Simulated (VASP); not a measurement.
Ti3Al:

```
CELL_PARAMETERS angstrom
4.57043 0.00000 0.00000
2.28521 3.95811 0.00000
2.28521 1.31937 3.73174
ATOMIC_POSITIONS crystal
Ti 0.75000 0.75000 0.75000
Ti 0.25000 0.25000 0.25000
Ti 0.00000 0.00000 0.00000
Al 0.50000 0.50000 0.50000
```

```yaml
Program: VASP 6.6.1
Task: relaxation of volume and atoms at fixed shape
Functional: LDA
Potentials_or_basis: VASP PAW LDA potentials, release 64 (Ti_sv, Al)
Cutoff: 500 eV
k_mesh: 7 × 7 × 7
Occupations: fermi-dirac, width 0.1 eV
Spin: no spin polarisation
```

At the start: pressure -8.3 GPa; volume 16.88 Å³/atom.

Q: Where does the relaxation end?

A: Over 3 steps the energy falls by 33.9 meV/atom and the volume is 15.65 Å³/atom (-7.3 %); space group Fm-3m (No. 225, to 0.1 Å) before and after.

Step by step:
```tsv
step	energy change (eV)	largest force (eV/Å)	pressure (GPa)	volume (Å³)
1	0.0000	0.0000	-8.31	67.51
2	-0.0630	0.0000	7.43	59.31
3	-0.1356	0.0000	-0.05	62.60
```

Final structure:
```
CELL_PARAMETERS angstrom
4.45689 0.00000 0.00000
2.22844 3.85978 0.00000
2.22844 1.28659 3.63903
ATOMIC_POSITIONS crystal
Ti 0.75000 0.75000 0.75000
Ti 0.25000 0.25000 0.25000
Ti 0.00000 0.00000 0.00000
Al 0.50000 0.50000 0.50000
```

Timing: the LDA cell relaxation behind this (4 atoms in its input) took 1.8 min (wall time) on one MPI rank of Intel Xeon 8481C. Command: `mpirun -np 1 vasp_std > vasp.out`. The host was shared, so the time is rough.
